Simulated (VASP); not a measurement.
A run of VASP 6.6.1:

File INCAR:

```
SYSTEM = PtS2
PREC = Accurate
ENCUT = 400
EDIFF = 1E-6
ISMEAR = 0
SIGMA = 0.04
LREAL = .FALSE.
LASPH = .TRUE.
NELM = 120
ALGO = Normal
ISIF = 2
LWAVE = .FALSE.
LCHARG = .TRUE.
LDIPOL = .TRUE.
IDIPOL = 3
DIPOL = 0.5 0.5 0.634
GGA = PS
IVDW = 12
LELF = .TRUE.
LVHAR = .TRUE.
LVACPOTAV = .TRUE.
NBANDS = 18
GGA_COMPAT = .FALSE.
NELMDL = -8
```

KPOINTS

```
Automatic mesh
0
G
  12 12 1
  0 0 0
```

POSCAR

```
PtS2
1.0
    3.4500124353      0.0000000000      0.0000000000
   -1.7250062177      2.9877984124      0.0000000000
    0.0000000000      0.0000000000     24.3000000000
S Pt
2 1
Direct
    0.3333333333      0.6666666667      0.5817817148
    0.0000000000      0.0000000000      0.6859418197
    0.6666666667      0.3333333333      0.6337576444
```

Potentials or basis: VASP PAW PBE potentials, release 64 (S, Pt).

The run is started by

```bash
$ cat potpaw_PBE.64/S/POTCAR potpaw_PBE.64/Pt/POTCAR > POTCAR
$ mpirun -np 1 vasp_std > vasp.out
```

Hardware: 1 thread of Intel(R) Xeon(R) Platinum 8488C (Sapphire Rapids), on a shared host.

Q: How long does it take, and how much memory?

A: Wall time 56 s on 1 thread of Intel(R) Xeon(R) Platinum 8488C (Sapphire Rapids), on a shared host, peak memory 0.29 GiB. Counts: scf iterations 23, k points 19.
